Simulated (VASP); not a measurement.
Write the native input for VASP 6.6.1 that does the following.

| Item | Value |
| --- | --- |
| Task | single point |
| Functional | PBE |
| Potentials or basis | VASP PAW PBE potentials, release 64 (Zr_sv, C) |
| Cutoff | 600 eV |
| k mesh | 8 × 8 × 8 |
| Occupations | gaussian, width 0.05 eV |
| Spin | no spin polarisation |
| Dipole correction | no |
| Further INCAR settings | ALGO = Normal; EDIFF = 1e-06; NBANDS = 15 |

The structure of ZrC lies in POSCAR:

```
ZrC
1.0
    0.0000000000      2.3664659138      2.3664659138
    2.3664659138      0.0000000000      2.3664659138
    2.3664659138      2.3664659138      0.0000000000
Zr C
1 1
Direct
    0.5000000000      0.5000000000      0.5000000000
    0.0000000000      0.0000000000      0.0000000000
```

These files were run (other wordings do the same):

INCAR

```
  PREC = Accurate
  ENCUT = 600
  EDIFF = 1E-6
  ISMEAR = 0
  SIGMA = 0.05
  LREAL = False
  LASPH = True
  NELM = 120
  ALGO = Normal
  ISIF = 2
  LWAVE = False
  LCHARG = True
  GGA = PE
  LELF = True
  LVHAR = True
  NBANDS = 15
  GGA_COMPAT = False
```

KPOINTS

```
Automatic mesh
0
Gamma
  8 8 8
```

Potentials or basis: VASP PAW PBE potentials, release 64 (Zr_sv, C).

Command:

```console
$ cat potpaw_PBE.64/Zr_sv/POTCAR potpaw_PBE.64/C/POTCAR > POTCAR
$ mpirun -np 1 vasp_std > vasp.out
```

It gave:

```yaml
Pressure: -3.2 GPa
Band_gap_on_the_k_mesh: zero (bands 8 and 9 overlap by 1.30 eV)
```

Caveat: the cell stands under tension.

Run time: 30 s on 1 thread of Intel(R) Xeon(R) Processor (Emerald Rapids), with other jobs on the host, peak memory 0.16 GiB.
